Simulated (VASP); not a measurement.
A run of VASP 6.6.1:

Contents of INCAR:

```
ALGO = Normal
EDIFF = 1E-7
ENCUT = 520
GGA = PS
ISIF = 2
ISMEAR = 0
ISPIN = 2
LASPH = T
LCHARG = F
LMAXMIX = 4
LORBIT = 11
LREAL = F
LWAVE = F
MAGMOM = 3.062 0
NBANDS = 20
NELM = 150
NUPDOWN = 3.0625
PREC = Accurate
SIGMA = 0.15
```

File KPOINTS:

```
k-points
0
Gamma
  16 16 16
```

POSCAR

```
MnS
1.0
    0.0000000000      2.7322137930      2.7322137930
    2.7322137930      0.0000000000      2.7322137930
    2.7322137930      2.7322137930      0.0000000000
Mn S
1 1
Direct
    0.0000000000      0.0000000000      0.0000000000
    0.7500000000      0.7500000000      0.7500000000
```

Potentials or basis: VASP PAW PBE potentials, release 64 (Mn_pv, S).

The run is started by

```console
$ cat potpaw_PBE.64/Mn_pv/POTCAR potpaw_PBE.64/S/POTCAR > POTCAR
$ mpirun -np 1 vasp_std > vasp.out
```

Hardware: 1 thread of Intel(R) Xeon(R) 6975P-C (Granite Rapids) (shared host).

**Question.** How long does it take, and how much memory?

**Answer.** Run time: 110 s on 1 thread of Intel(R) Xeon(R) 6975P-C (Granite Rapids) (shared host), peak memory 0.31 GiB. Counts: scf iterations 16, k points 145.
